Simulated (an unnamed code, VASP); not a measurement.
# As in VASP and in the unnamed code

Contents of POSCAR:

```
As
1.0
    1.8807968987      1.0858785957      3.5140619945
   -1.8807968987      1.0858785957      3.5140619945
    0.0000000000     -2.1717571915      3.5140619945
As
2
Direct
    0.2260000000      0.2260000000      0.2260000000
    0.7740000000      0.7740000000      0.7740000000
```

File INCAR.step1:

```
SYSTEM = As
PREC = Accurate ; ENCUT = 440
EDIFF = 1E-5 ; ISMEAR = -1
SIGMA = 0.05 ; LREAL = .False.
LASPH = .True. ; NELM = 120
ALGO = Normal ; ISIF = 2
LWAVE = .True. ; LCHARG = .False.
NBANDS = 22 ; GGA = PE
GGA_COMPAT = .False.
```

Contents of INCAR.step2:

```
SYSTEM = As
PREC = Accurate ; ENCUT = 440
EDIFF = 1E-6 ; ISMEAR = -1
SIGMA = 0.05 ; LREAL = .False.
LASPH = .True. ; NELM = 120
ALGO = Normal ; ISIF = 2
LWAVE = .False. ; LCHARG = .False.
METAGGA = R2SCAN ; LHFCALC = .True.
AEXX = 0.5 ; LMIXTAU = .True.
PRECFOCK = Normal ; NBANDS = 22
ISTART = 1 ; GGA_COMPAT = .False.
```

File KPOINTS:

```
regular mesh
0
Gamma
  5 5 5
  0 0 0
```

The input input.yaml:

```yaml
crystal:
  lattice:
    - [1.8807968987, 1.0858785957, 3.5140619945]
    - [-1.8807968987, 1.0858785957, 3.5140619945]
    - [0.0, -2.1717571915, 3.5140619945]
  atoms:
    - { symbol: As, position: [0.226, 0.226, 0.226] }
    - { symbol: As, position: [0.774, 0.774, 0.774] }
hamiltonian:
  xc: { exchange: r2scan, correlation: r2scan, exx: { coeff: 0.5 } }
  pseudopotentials: { kind: paw }
kpoints:
  mp_grid: { grid: [5, 5, 5] }
scf:
  occupations: { method: fermi_dirac, width: 0.05 }
output:
  forces: true
  stress: true
  eigenvalues: true
```

Alike in both runs: task single point; functional r2SCAN-based global hybrid with a share of 0.5 of exact exchange; k mesh 5 × 5 × 5; occupations fermi-dirac, width 0.05 eV; no spin polarisation.

|  | VASP | unnamed code |
| --- | --- | --- |
| version | VASP 6.6.1 | unnamed code |
| potentials or method | VASP PAW PBE potentials, release 64 (As_d) | unnamed-code PAW |
| plane-wave cutoff (eV) | 440 | 500 |
| valence electrons in the cell | 30 | 30 |

|  | VASP | unnamed code | unnamed code less VASP |
| --- | --- | --- | --- |
| gap on the k mesh at the Fermi level (eV) | 1.66 | 1.55 | -0.107 |
| least direct gap on the mesh (eV) | 2.05 | 1.94 | -0.113 |
| rms of the force components (eV/Å) | 0.215 | 0.236 | +0.0213 |

VASP's potentials were made for PBE, not for r2SCAN-based global hybrid. Atom by atom the forces differ by 0.021 eV/Å (rms over components). With one functional, cell and mesh, what is left measures potentials, basis and numerics.

Noted on the unnamed code's run: odd divisions of the mesh miss points on the zone boundary, where band edges often lie, so the gap on the mesh can be too wide.

Time and hardware:

- unnamed code: 26 s of wall time on 2 threads of an Arm Neoverse V2, started by `dft run input.yaml --threads 2 --pin off --max-ram 5632MiB --backend cpu --events-out ev --progress --plain --runs-dir out`.

Each time is that of a single run on a host shared with other jobs, which can slow it. A run may also have computed things that aren't shown. The unnamed code was a development build.
